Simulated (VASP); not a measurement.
A run of VASP 6.6.1 is set up as follows.

Contents of INCAR:

```
PREC = Accurate ; ENCUT = 500
EDIFF = 1E-7 ; ISMEAR = 0
SIGMA = 0.1 ; LREAL = F
LASPH = T ; NELM = 120
ALGO = Normal ; ISIF = 3
LWAVE = F ; LCHARG = F
GGA = PS ; IBRION = 2
NSW = 80 ; EDIFFG = -0.05
GGA_COMPAT = F ; NELMIN = 4
```

File KPOINTS:

```
Automatic mesh
0
Gamma
  8 8 8
```

Contents of POSCAR:

```
Na
1.0
   -1.6904502239      1.6904502239      1.5909194068
    1.6904502239     -1.6904502239      1.5909194068
    1.6904502239      1.6904502239     -1.5909194068
Na
1
Direct
    0.0000000000      0.0000000000      0.0000000000
```

Potentials or basis: VASP PAW PBE potentials, release 64 (Na_pv).

Command:

```sh
$ cat potpaw_PBE.64/Na_pv/POTCAR > POTCAR
$ mpirun -np 1 vasp_std > vasp.out
```

Q: Predict the relaxed cell.

A: a = 3.626 Å, b = 3.626 Å, c = 3.626 Å, α = 107.79°, β = 107.79°, γ = 112.88°.

Q: Estimate the band gap on the k mesh.

A: Zero (an odd number of electrons rules out a gap without spin polarisation).

Q: Estimate the space group after relaxing (to 0.1 Å).

A: I4/mmm (No. 139).

Final structure:
```
Na
1.0
    -2.13663    2.13663    2.00457
     2.13663   -2.13663    2.00457
     2.13663    2.13663   -2.00457
Na
1
Direct
  0.00000 0.00000 0.00000
```

Cost: the PBEsol cell relaxation behind this took 25 s (wall time) on one MPI rank of AMD EPYC 7R13 (Zen 3). The host was shared, so the time is rough.
